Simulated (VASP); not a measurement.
# Al2BP3 (P3m1) in VASP: a series of runs, part 2 of 3

VASP 6.6.1. The steps go on from the part before.

**3. Single point, PBE**

This run uses another cell than the first one, of 17.83 Å³/atom.

Input file INCAR:

```
PREC = Accurate
ENCUT = 520
EDIFF = 1E-6
ISMEAR = 0
SIGMA = 0.1
LREAL = F
LASPH = T
NELM = 60
ALGO = Normal
ISIF = 2
LWAVE = F
LCHARG = F
GGA = PE
NBANDS = 21
```

Input file KPOINTS:

```
Automatic mesh
0
Gamma
  6 6 2
```

Input file POSCAR:

```
Al2BP3
1.0
    3.6697556020      0.0000000000      0.0000000000
   -1.8348778010      3.1781015770      0.0000000000
    0.0000000000      0.0000000000      9.1726712146
Al B P
2 1 3
Direct
    0.3333333333      0.6666666667      0.6801340632
    0.6666666667      0.3333333333      0.3222794590
    0.0000000000      0.0000000000      0.0062809961
    0.3333333333      0.6666666667      0.9396966842
    0.6666666667      0.3333333333      0.5799325125
    0.0000000000      0.0000000000      0.2216762849
```

Potentials or basis: VASP PAW PBE potentials, release 64 (Al, B, P).

Command:

```console
> cat potpaw_PBE.64/Al/POTCAR potpaw_PBE.64/B/POTCAR potpaw_PBE.64/P/POTCAR > POTCAR
> mpirun -np 1 vasp_std > vasp.out
```

Run time: 21 s. Hardware: 1 thread of Intel Xeon 6975P-C (Granite Rapids), shared host; peak memory 0.22 GiB.

It converged, with:

* Free energy: -32.1701 eV
* Pressure: 0.0 GPa
* Largest force: 0.029 eV/Å
* Band gap on the k mesh: 1.07 eV (least direct gap 1.18 eV)

Forces in eV/Å, atoms in the order of the input:
```
Al   0.000  0.000 -0.019
Al   0.000  0.000  0.018
B    0.000  0.000  0.029
P    0.000  0.000 -0.012
P    0.000  0.000 -0.020
P    0.000  0.000  0.004
```

Stress tensor (GPa, compression positive):
```
-0.01  0.00  0.00
 0.00 -0.01  0.00
 0.00  0.00 -0.11
```

Levels at points of the mesh, in eV from the valence-band top:
```
           k point  band 8  band 9  band 10  band 11  band 12  band 13  band 14  band 15  band 16  band 17
(0.00, 0.00, 0.00)   -0.54   -0.54    -0.54     0.00     0.00     1.18     3.02     3.19     3.19     3.50
(0.50, 0.00, 0.00)   -3.25   -2.84    -2.52    -1.71    -1.31     1.07     1.52     2.82     3.28     4.20
(0.00, 0.00, 0.50)   -1.78   -0.42    -0.42    -0.15    -0.15     1.25     3.23     3.29     3.29     3.80
(0.50, 0.00, 0.50)   -3.63   -3.22    -1.96    -1.48    -1.03     1.32     2.09     2.50     3.15     3.63
```

A k mesh can miss the band edges.

**4. Relaxation of cell and atoms, PBE**

Input file INCAR:

```
SYSTEM = Al2BP3
PREC     = Accurate       ! precision mode
ENCUT    = 600            ! plane-wave cutoff, eV
EDIFF    = 1E-6           ! SCF threshold, eV
ISMEAR   = 0              ! smearing method
SIGMA    = 0.1            ! smearing width, eV
LREAL    = .FALSE.        ! projectors in reciprocal space
LASPH    = .TRUE.         ! aspherical terms in the spheres
NELM     = 100            ! most SCF steps
ALGO     = Normal         ! electronic algorithm
ISIF     = 3              ! what is computed and relaxed
LWAVE    = .FALSE.        ! write WAVECAR
LCHARG   = .FALSE.        ! write CHGCAR
GGA      = PE             ! functional
IBRION   = 2              ! ionic algorithm
NSW      = 90             ! ionic steps
EDIFFG   = -0.04          ! ionic threshold
```

Input file KPOINTS:

```
Automatic mesh
0
G
  6 6 2
  0 0 0
```

Input file POSCAR:

```
Al2BP3
1.0
    3.6010285800      0.0000000000      0.0000000000
   -1.8005142900      3.1185822300      0.0000000000
    0.0000000000      0.0000000000      8.8206825800
Al B P
2 1 3
Direct
    0.3333333300      0.6666666700      0.6666666700
    0.6666666700      0.3333333300      0.3333333300
    0.0000000000      0.0000000000      0.0000000000
    0.3333333300      0.6666666700      0.9166666700
    0.6666666700      0.3333333300      0.5833333300
    0.0000000000      0.0000000000      0.2500000000
```

Potentials or basis: VASP PAW PBE potentials, release 64 (Al, B, P).

Command:

```console
> cat potpaw_PBE.64/Al/POTCAR potpaw_PBE.64/B/POTCAR potpaw_PBE.64/P/POTCAR > POTCAR
> mpirun -np 1 vasp_std > vasp.out
```

OUTCAR:

```text
SYSTEM = Al2BP3
   PREC = Accurate
   ENCUT = 600
   EDIFF = 1E-6
   ISMEAR = 0
   LREAL = .FALSE.
   LASPH = .TRUE.
   NELM = 100
   ISIF = 3
   GGA = PE
   IBRION = 2
   NSW = 90
   EDIFFG = -0.04

 ion  position               nearest neighbor table
   1  0.333  0.667  0.667-   5 2.21   5 2.21   4 2.21   5 2.21
   2  0.667  0.333  0.333-   6 2.21   6 2.21   6 2.21   5 2.21
   3  0.000  0.000  0.000-   4 2.21   4 2.21   4 2.21   6 2.21
   4  0.333  0.667  0.917-   3 2.21   3 2.21   3 2.21   1 2.21
   5  0.667  0.333  0.583-   1 2.21   1 2.21   2 2.21   1 2.21
   6  0.000  0.000  0.250-   2 2.21   2 2.21   2 2.21   3 2.21

  LATTYP: Found a hexagonal cell.
 ALAT       =     3.6010285800
 C/A-ratio  =     2.4494897455

  Lattice vectors:

 A1 = (   3.6010285800,   0.0000000000,   0.0000000000)
 A2 = (  -1.8005142900,   3.1185822300,   0.0000000000)
 A3 = (   0.0000000000,   0.0000000000,   8.8206825800)

Analysis of symmetry for initial positions (statically):
=====================================================================
 Subroutine PRICEL returns:
 Original cell was already a primitive cell.

 Routine SETGRP: Setting up the symmetry group for a
 hexagonal supercell.

 Subroutine GETGRP returns: Found  6 space group operations
 (whereof  6 operations were pure point group operations)
 out of a pool of 24 trial point group operations.

The static configuration has the point symmetry C_3v.

Analysis of symmetry for dynamics (positions and initial velocities):
=====================================================================
 Subroutine PRICEL returns:
 Original cell was already a primitive cell.

 Routine SETGRP: Setting up the symmetry group for a
 hexagonal supercell.

 Subroutine GETGRP returns: Found  6 space group operations
 (whereof  6 operations were pure point group operations)
 out of a pool of 24 trial point group operations.

The dynamic configuration has the point symmetry C_3v.

 Subroutine INISYM returns: Found  6 space group operations
 (whereof  6 operations are pure point group operations),
 and found     1 'primitive' translations

----------------------------------------------------------------------------------------

                                     Primitive cell

  volume of cell :      99.0572

  direct lattice vectors                    reciprocal lattice vectors
     3.601028580  0.000000000  0.000000000     0.277698435  0.160329266  0.000000000
    -1.800514290  3.118582230  0.000000000     0.000000000  0.320658532  0.000000000
     0.000000000  0.000000000  8.820682580     0.000000000  0.000000000  0.113369911

  length of vectors
     3.601028580  3.601028580  8.820682580     0.320658532  0.320658532  0.113369911

  position of ions in fractional coordinates (direct lattice)
     0.333333330  0.666666670  0.666666670
     0.666666670  0.333333330  0.333333330
     0.000000000  0.000000000  0.000000000
     0.333333330  0.666666670  0.916666670
     0.666666670  0.333333330  0.583333330
     0.000000000  0.000000000  0.250000000

  ion indices of the primitive-cell ions
   primitive index   ion index
                 1           1
                 2           2
                 3           3
                 4           4
                 5           5
                 6           6

[... 34 lines left out ...]
  0.333333  0.333333  0.000000      2.000000
  0.000000  0.000000  0.500000      1.000000
  0.166667  0.000000  0.500000      6.000000
  0.333333 -0.000000  0.500000      6.000000
  0.500000  0.000000  0.500000      3.000000
  0.166667  0.166667  0.500000      6.000000
  0.333333  0.166667  0.500000     12.000000
  0.333333  0.333333  0.500000      2.000000
   k-points           NKPTS =     14   k-points in BZ     NKDIM =     14   number of bands    NBANDS=     16
   number of dos      NEDOS =    301   number of ions     NIONS =      6
   total plane-waves  NPLWV =  63000
   dimension x,y,z NGX =    30 NGY =   30 NGZ =   70
   dimension x,y,z NGXF=    60 NGYF=   60 NGZF=  140
   ions per type =               2   1   3
   NGX,Y,Z   is equivalent  to a cutoff of  13.85, 13.85, 13.19 a.u.
   NGXF,Y,Z  is equivalent  to a cutoff of  27.70, 27.70, 26.39 a.u.
 SYSTEM =  Al2BP3
   PREC   = accura    normal or accurate (medium, high low for compatibility)
   ISTART =      0    job   : 0-new  1-cont  2-samecut
   ICHARG =      2    charge: 1-file 2-atom 10-const
   ISPIN  =      1    spin polarized calculation?
   LNONCOLLINEAR =      F non collinear calculations
   LSORBIT =      F    spin-orbit coupling
   LASPH  =      T    aspherical Exc in radial PAW
   ENCUT  =  600.0 eV  44.10 Ry    6.64 a.u.   7.19  7.19 17.62*2*pi/ulx,y,z
   NELM   =    100;   NELMIN=  2; NELMDL= -5     # of ELM steps
   EDIFF  = 0.1E-05   stopping-criterion for ELM
   LREAL  =      F    real-space projection
   EDIFFG = -.4E-01   stopping-criterion for IOM
   NSW    =     90    number of steps for IOM
   IBRION =      2    ionic relax: 0-MD 1-quasi-New 2-CG
   NFREE  =      1    steps in history (QN), initial steepest desc. (CG)
   ISIF   =      3    stress and relaxation
   ISYM   =      2    0-nonsym 1-usesym 2-fastsym
   POTIM  = 0.5000    time-step for ionic-motion
   TEBEG  =    0.0;   TEEND  =   0.0 temperature during run
   PSTRESS=    0.0 pullay stress
   NELECT =      24.0000    total number of electrons
   NUPDOWN=      -1.0000    fix difference up-down
   EMIN   =  10.00;   EMAX   =-10.00  energy-range for DOS
   EFERMI =   0.00;   METHOD = LEGACY
   ISMEAR =     0;   SIGMA  =   0.10  broadening in eV -4-tet -1-fermi 0-gaus
   EFERMI_NEDOS =   21; number of points for ismear=-14 and -15
   IALGO  =     38    algorithm
   IMIX   =      4    mixing-type and parameters
     AMIX     =   0.40;   BMIX     =  1.00
     AMIX_MAG =   1.60;   BMIX_MAG =  1.00
  volume/ion in A,a.u.               =      16.51       111.41
  Fermi-wavevector in a.u.,A,eV,Ry     =   1.020587  1.928629 14.171792  1.041597
  Thomas-Fermi vector in A             =   2.154164
   LORBIT       =      0    0 simple, 1 ext, 2 COOP (PROOUT), +10 PAW based schemes
   GGA     = PE    functional components
   LHFCALC =     F    Hartree Fock is set to
   AEXX    =    0.0000 exact exchange contribution
   IVDW    =     0    specifies the selected vdW correction
   LEPSILON=     F    determine dielectric tensor
   LRPA    =     F    only Hartree local field effects (RPA)
 conjugate gradient relaxation of ions
 non-spin polarized calculation
 Gauss-broadening in eV      SIGMA  =   0.10
  energy-cutoff  :      600.00
  volume of cell :       99.06
 maximum number of plane-waves:      3339
 NGX is ok and might be reduce to    30

--------------------------------------- Ionic step        1  -------------------------------------------

 number of electron      24.0000000 magnetization

 Free energy of the ion-electron system (eV)
  ---------------------------------------------------
  ext. energy  EPLUGINS =         0.00000000
  ---------------------------------------------------
  free energy    TOTEN  =       -31.05286621 eV

  energy without entropy =      -31.05286621  energy(sigma->0) =      -31.05286621

------------------------ aborting loop because EDIFF is reached ----------------------------------------

  FORCE on cell =-STRESS in cart. coord.  units (eV):
  Direction    XX          YY          ZZ          XY          YZ          ZX
  --------------------------------------------------------------------------------------
  -------------------------------------------------------------------------------------
  Total        7.4023042      7.4023042      7.4446993     -0.0000000      0.0000000      0.0000000
  in kB      119.7268475    119.7268475    120.4125583     -0.0000000      0.0000000      0.0000000
  external PRESSURE =     119.9554178 kB  Pullay stress =       0.0000000 kB
[... 101 lines left out ...]
  FREE ENERGIE OF THE ION-ELECTRON SYSTEM (eV)
  ---------------------------------------------------
  free  energy   TOTEN  =       -31.8646629821 eV

  energy  without entropy=      -31.8646629821  energy(sigma->0) =      -31.86466298

[... ionic steps 4 to 7 ...]

--------------------------------------- Ionic step        8  -------------------------------------------

 number of electron      23.9999999 magnetization

------------------------ aborting loop because EDIFF is reached ----------------------------------------
[... 75 lines left out ...]
--------------------------------------- Ionic step       10  -------------------------------------------

 number of electron      23.9999999 magnetization

 Free energy of the ion-electron system (eV)
  ---------------------------------------------------
  ext. energy  EPLUGINS =         0.00000000
  ---------------------------------------------------
  free energy    TOTEN  =       -32.17048075 eV

  energy without entropy =      -32.17048075  energy(sigma->0) =      -32.17048075

 E-fermi :   5.8307     XC(G=0):  -9.5530

 val. band max:        5.3985758868   @ k =   0.0000   0.0000   0.0000
 cond. band min:       6.4728077171   @ k =   0.5000   0.0000   0.0000
 fundamental gap:      1.0742318303
 Fermi energy:         5.8307310804

 k-point     1 :       0.0000    0.0000    0.0000
  band No.  band energies     occupation
      1      -7.5131      2.00000
      2      -6.1241      2.00000
      3      -5.7439      2.00000
      4      -0.4592      2.00000
      5       0.3283      2.00000
      6       3.6235      2.00000
[... 288 lines left out ...]
  FREE ENERGIE OF THE ION-ELECTRON SYSTEM (eV)
  ---------------------------------------------------
  free  energy   TOTEN  =       -32.1704807503 eV

  energy  without entropy=      -32.1704807503  energy(sigma->0) =      -32.17048075

 reached required accuracy - stopping structural energy minimisation
```

It took 2.3 min on 1 thread of Intel Xeon 6975P-C (Granite Rapids), shared host; peak memory 0.25 GiB.

What came out:

```
Free energy                           : -32.1705 eV
Relaxed volume                        : 17.82 Å³/atom
Relaxed cell                          : a = 3.671 Å, b = 3.671 Å, c = 9.163 Å, α = 90.00°, β = 90.00°, γ = 120.00°
Space group after relaxing (to 0.1 Å) : P3m1 (No. 156)
Energy gained by relaxing             : 186.3 meV/atom
Ionic steps                           : 10
Pressure after relaxing               : 0.0 GPa
Largest force after relaxing          : 0.020 eV/Å
Band gap on the k mesh                : 1.07 eV (least direct gap 1.18 eV)
```

Forces on the atoms (eV/Å):
```
Al   0.000  0.000 -0.020
Al   0.000  0.000  0.005
B    0.000  0.000  0.001
P    0.000  0.000 -0.002
P    0.000  0.000  0.007
P    0.000  0.000  0.009
```

The path:
```csv
step,energy change (eV),largest force (eV/Å),pressure (GPa),volume (Å³)
1,0.0000,3.6030,12.00,99.06
2,-0.6647,1.1205,-7.36,117.86
3,-0.8118,1.4050,-2.99,111.61
4,-1.0340,0.7445,-1.35,109.03
5,-1.0706,0.5764,-0.01,107.57
6,-1.1128,0.2969,0.38,106.76
7,-1.1128,0.2967,0.37,106.77
8,-1.1167,0.0994,-0.35,107.36
9,-1.1169,0.0726,-0.21,107.24
10,-1.1176,0.0204,0.02,106.94
```

Final structure:
```yaml
crystal:
  lattice:
    - [3.67101, 0.00000, 0.00000]
    - [-1.83550, 3.17918, 0.00000]
    - [0.00000, 0.00000, 9.16299]
  atoms:
    - { symbol: Al, position: [0.33333, 0.66667, 0.67998] }
    - { symbol: Al, position: [0.66667, 0.33333, 0.32228] }
    - { symbol: B, position: [0.00000, 0.00000, 0.00645] }
    - { symbol: P, position: [0.33333, 0.66667, 0.93969] }
    - { symbol: P, position: [0.66667, 0.33333, 0.57978] }
    - { symbol: P, position: [0.00000, 0.00000, 0.22182] }
```

Levels at points of the mesh, in eV from the valence-band top:
```csv
k point,band 9,band 10,band 11,band 12,band 13,band 14,band 15,band 16
"(0.00, 0.00, 0.00)",-0.54,-0.53,0.00,0.00,1.18,3.04,3.19,3.19
"(0.50, 0.00, 0.00)",-2.84,-2.51,-1.71,-1.31,1.07,1.52,2.82,3.28
"(0.00, 0.00, 0.50)",-0.42,-0.42,-0.15,-0.15,1.25,3.23,3.30,3.30
"(0.50, 0.00, 0.50)",-3.22,-1.96,-1.48,-1.03,1.33,2.09,2.51,3.16
```

(Continued in part 3 of 3.)
